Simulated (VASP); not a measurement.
Write the native input for VASP 6.6.1 that does the following.

```
Task                      : relaxation of the atoms
Functional                : PBEsol
Potentials or basis       : VASP PAW PBE potentials, release 64 (Ta_pv, C)
Cutoff                    : 520 eV
k mesh                    : 9 × 9 × 1
Occupations               : gaussian, width 0.1 eV
Spin                      : no spin polarisation
Dipole correction         : yes
Atoms held fixed (from 0) : [0, 1, 4, 5]
Further INCAR settings    : ALGO = Normal; EDIFF = 1e-07; NELMDL = -8; IBRION = 2; EDIFFG = -0.03; NSW = 90
```

The structure of Ta4C5 lies in POSCAR:

```
Ta4C5
1.0
    3.1393032033      0.0000000000      0.0000000000
    0.0000000000      3.1393032033      0.0000000000
    0.0000000000      0.0000000000     25.6594677497
Ta C
4 5
Selective dynamics
Direct
    0.5000000000      0.5000000000      0.3312617425  F F F
    0.0000000000      0.0000000000      0.4177726010  F F F
    0.5000000000      0.5000000000      0.5016718060  T T T
    0.0000000000      0.0000000000      0.5850288240  T T T
    0.0000000000      0.0000000000      0.3312617425  F F F
    0.5000000000      0.5000000000      0.4177726010  F F F
    0.0000000000      0.0000000000      0.5049817358  T T T
    0.5000000000      0.5000000000      0.5919529002  T T T
    0.0000000000      0.5000000000      0.6589846881  T T T
```

One way to write it, as run:

INCAR

```
SYSTEM = Ta4C5
  ALGO = Normal
  DIPOL = 0.5 0.5 0.482
  EDIFF = 1E-7
  EDIFFG = -0.03
  ENCUT = 520
  GGA = PS
  GGA_COMPAT = .False.
  IBRION = 2
  IDIPOL = 3
  ISIF = 2
  ISMEAR = 0
  KPAR = 4
  LASPH = .True.
  LCHARG = .False.
  LDIPOL = .True.
  LREAL = .False.
  LWAVE = .False.
  NELM = 120
  NELMDL = -8
  NELMIN = 4
  NSW = 90
  PREC = Accurate
  SIGMA = 0.1
```

KPOINTS

```
k-points
0
Gamma
  9 9 1
  0 0 0
```

Potentials or basis: VASP PAW PBE potentials, release 64 (Ta_pv, C).

Command:

```console
$ cat potpaw_PBE.64/Ta_pv/POTCAR potpaw_PBE.64/C/POTCAR > POTCAR
$ mpirun -np 4 vasp_std > vasp.out
```

It gave:

The energy gained by relaxing is 181.1 meV/atom, the ionic steps are 20 and the band gap on the k mesh is zero (bands 32 and 33 overlap by 2.66 eV).

Caveat: spin-orbit coupling is left out, which moves the levels of the heavy elements.

It took 40 min on 4 MPI ranks on Oxide Virtual Turin-like Processor, with other jobs on the host, peak memory 0.45 GiB a rank.
